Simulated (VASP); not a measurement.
Here is a VASP 6.6.1 calculation.

The input INCAR:

```
  ALGO = Normal
  EDIFF = 1E-7
  EDIFFG = -0.002
  ENCUT = 450
  GGA = CA
  GGA_COMPAT = F
  IBRION = 2
  ISIF = 2
  ISMEAR = 0
  LASPH = T
  LCHARG = F
  LREAL = F
  LWAVE = F
  NELM = 120
  NELMIN = 4
  NSW = 60
  PREC = Accurate
  SIGMA = 0.02
```

The input KPOINTS:

```
k-points
0
Gamma
  8 8 8
```

POSCAR

```
BAs
1.0
    0.0000000000      2.3896479835      2.3547152421
    2.3896479835      0.0000000000      2.3547152421
    2.3896479835      2.3896479835      0.0000000000
B As
1 1
Direct
    0.0000000000      0.0000000000      0.0000000000
    0.2500000000      0.2500000000      0.2500000000
```

Potentials or basis: VASP PAW LDA potentials, release 64 (B, As).

Run with:

```console
$ cat potpaw_LDA.64/B/POTCAR potpaw_LDA.64/As/POTCAR > POTCAR
$ mpirun -np 1 vasp_std > vasp.out
```

**Question.** Estimate the band gap on the k mesh.

**Answer.** 0.90 eV (least direct gap 3.11 eV).

Stress tensor (GPa, compression positive):
```
-2.24  0.00  0.00
 0.00 -2.24  0.00
 0.00  0.00  0.78
```

Caveat: the cell differs from its parent crystal (strained cell). A k mesh can miss the band edges.

Time and hardware: the LDA relaxation behind this (2 atoms in its input) needed 14 s (wall time) on one MPI rank of Intel Xeon 8259CL. The host was shared with other jobs.
